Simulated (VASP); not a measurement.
Write the native input for VASP 6.6.1 that does the following.

| Quantity | Value |
| --- | --- |
| Task | single point |
| Functional | HSE06 |
| Potentials or basis | VASP PAW PBE potentials, release 64 (In_d, Sb) |
| Cutoff | 520 eV |
| k mesh | 4 × 4 × 4 |
| Occupations | fermi-dirac, width 0.02 eV |
| Spin | no spin polarisation |
| Dipole correction | no |
| Grid for exact exchange (PRECFOCK) | Normal |
| Further INCAR settings | ALGO = Normal; EDIFF = 1e-06; NBANDS = 16 |
| Share of exact exchange | 0.25 |
| Screening parameter | 0.2079 1/Å |

Crystal: InSb.

```
In Sb
1.0
     0.00000    3.27951    3.27951
     3.27951    0.00000    3.27951
     3.27951    3.27951    0.00000
In Sb
1 1
Direct
  0.00000 0.00000 0.00000
  0.25000 0.25000 0.25000
```

One way to write it, as run:

POSCAR

```
InSb
1.0
    0.0000000000      3.2795130081      3.2795130081
    3.2795130081      0.0000000000      3.2795130081
    3.2795130081      3.2795130081      0.0000000000
In Sb
1 1
Direct
    0.0000000000      0.0000000000      0.0000000000
    0.2500000000      0.2500000000      0.2500000000
```

INCAR.step1

```
ALGO = Normal
EDIFF = 1E-5
ENCUT = 520
GGA = PE
ISIF = 2
ISMEAR = -1
LASPH = True
LCHARG = False
LREAL = False
LWAVE = True
NBANDS = 16
NELM = 60
PREC = Accurate
SIGMA = 0.02
```

INCAR.step2

```
ALGO = Normal
EDIFF = 1E-6
ENCUT = 520
GGA = PE
HFSCREEN = 0.2079
ISIF = 2
ISMEAR = -1
ISTART = 1
LASPH = True
LCHARG = False
LHFCALC = True
LREAL = False
LWAVE = False
NBANDS = 16
NELM = 60
PREC = Accurate
PRECFOCK = Normal
SIGMA = 0.02
```

KPOINTS

```
k-points
0
Gamma
  4 4 4
```

Potentials or basis: VASP PAW PBE potentials, release 64 (In_d, Sb).

Launch:

```bash
$ cat potpaw_PBE.64/In_d/POTCAR potpaw_PBE.64/Sb/POTCAR > POTCAR
$ cp INCAR.step1 INCAR
$ mpirun -np 1 vasp_std > vasp.out
$ cp INCAR.step2 INCAR
$ mpirun -np 1 vasp_std > vasp.out
```

It gave:

```json
{
 "Pressure": "-0.6 GPa",
 "Band gap on the k mesh": "0.32 eV"
}
```

Caveat: the PAW data sets were made with another functional, which shifts forces and pressure a little; spin-orbit coupling is left out, which moves the levels of the heavy elements.

Run time: 6.4 min on 1 thread of Intel(R) Xeon(R) 6975P-C (Granite Rapids), on a shared host, peak memory 0.32 GiB.
